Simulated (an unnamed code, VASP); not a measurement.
# Two plane-wave programs on ZnS

```
Zn S
1.0
     3.81100    0.00000    0.00000
    -1.90550    3.30042    0.00000
     0.00000    0.00000    6.23400
Zn S
2 2
Direct
  0.33333 0.66667 0.00000
  0.66667 0.33333 0.50000
  0.25771 0.62886 0.39804
  0.59104 0.29552 0.89804
```

Change from the starting cell: all S atoms moved +0.263 Å, as atom 3 towards its neighbour atom 2 (Zn) at 2.314 Å.

Alike in both runs: task single point; functional r2SCAN; k mesh 6 × 6 × 4; occupations gaussian, width 0.05 eV; no spin polarisation.

|  | VASP | unnamed code |
| --- | --- | --- |
| version | VASP 6.6.1 | unnamed code |
| potentials or method | VASP PAW PBE potentials, release 64 (Zn, S) | scalar-relativistic, plane waves, PAW |
| plane-wave cutoff (eV) | 520 | 500 |
| valence electrons in the cell | 36 | 36 |

The unnamed code gave:

| Property | Result |
| --- | --- |
| gap on the k mesh at the Fermi level (eV) | 2.79 |
| least direct gap on the mesh (eV) | 2.79 |
| pressure (GPa) | 3.5 |
| traceless stress, the component that is largest in VASP (GPa) | -4.79 |
| rms of the force components (eV/Å) | 1.464 |

What did VASP give for the same quantities?

gap on the k mesh at the Fermi level (eV): 2.80; least direct gap on the mesh (eV): 2.80; pressure (GPa): 3.7; traceless stress, the component that is largest in VASP (GPa): -4.88; rms of the force components (eV/Å): 1.480.

VASP's potentials were made for PBE, not for r2SCAN. Atom by atom the forces differ by 0.016 eV/Å (rms over components). With one functional, cell and mesh, what is left measures potentials, basis and numerics.

Run times:

|  | VASP | unnamed code |
| --- | --- | --- |
| wall time | not given | 34 s |
| run on | 1 core | 1 thread |
| processor | Intel Xeon Platinum 8124M (Skylake/Cascade Lake) | Intel Xeon at 2.5 GHz (Skylake/Cascade Lake) |
| launch command | `mpirun -np 1 vasp_std > vasp.out` | `dft run input.yaml --threads 1 --pin off --max-ram 2560MiB --backend cpu --events-out ev --progress --plain --runs-dir out` |

Each run was timed once on a host shared with other jobs, which can slow it. A run may also have computed things that aren't shown. The unnamed code was a development build. These times show the scale of the cost.
